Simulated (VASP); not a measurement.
A run of VASP 6.6.1 is set up as follows.

INCAR

```
SYSTEM = Al2GaN3
PREC = Accurate ; ENCUT = 520
EDIFF = 1E-6 ; ISMEAR = 0
SIGMA = 0.01 ; LREAL = .False.
LASPH = .True. ; NELM = 60
ALGO = Normal ; ISIF = 2
LWAVE = .False. ; LCHARG = .True.
GGA = PE ; LELF = .True.
LVHAR = .True. ; NBANDS = 26
```

File KPOINTS:

```
regular mesh
0
Gamma
  10 10 10
  0 0 0
```

File POSCAR:

```
Al2GaN3
1.0
   -1.4486200836      1.4486200836      6.1562354999
    1.4486200836     -1.4486200836      6.1562354999
    1.4486200836      1.4486200836     -6.1562354999
Al N Ga
2 3 1
Direct
    0.8322776003      0.8322776003      0.0000000000
    0.1677223997      0.1677223997      0.0000000000
    0.6696046422      0.6696046422      0.0000000000
    0.0000000000      0.0000000000      0.0000000000
    0.3303953578      0.3303953578      0.0000000000
    0.5000000000      0.5000000000      0.0000000000
```

Potentials or basis: VASP PAW PBE potentials, release 64 (Al, N, Ga_d).

Run with:

```sh
$ cat potpaw_PBE.64/Al/POTCAR potpaw_PBE.64/N/POTCAR potpaw_PBE.64/Ga_d/POTCAR > POTCAR
$ mpirun -np 1 vasp_std > vasp.out
```

Task: Estimate the pressure.

Result: 7.9 GPa.

Task: What does it give for the band gap on the k mesh?

Result: 2.72 eV (least direct gap 3.56 eV).

Forces in eV/Å, atoms in the order of the input:
```
Al   0.000  0.000  0.017
Al   0.000  0.000 -0.017
N    0.000  0.000  0.016
N    0.000  0.000  0.000
N    0.000  0.000 -0.016
Ga   0.000  0.000  0.000
```

Caveat: the cell stands under pressure. A k mesh can miss the band edges.

Run time: the PBE single point behind this (6 atoms in its input) took 3.6 min of wall time on one MPI rank of Intel Xeon 6975P-C (Granite Rapids). The host was shared with other jobs.
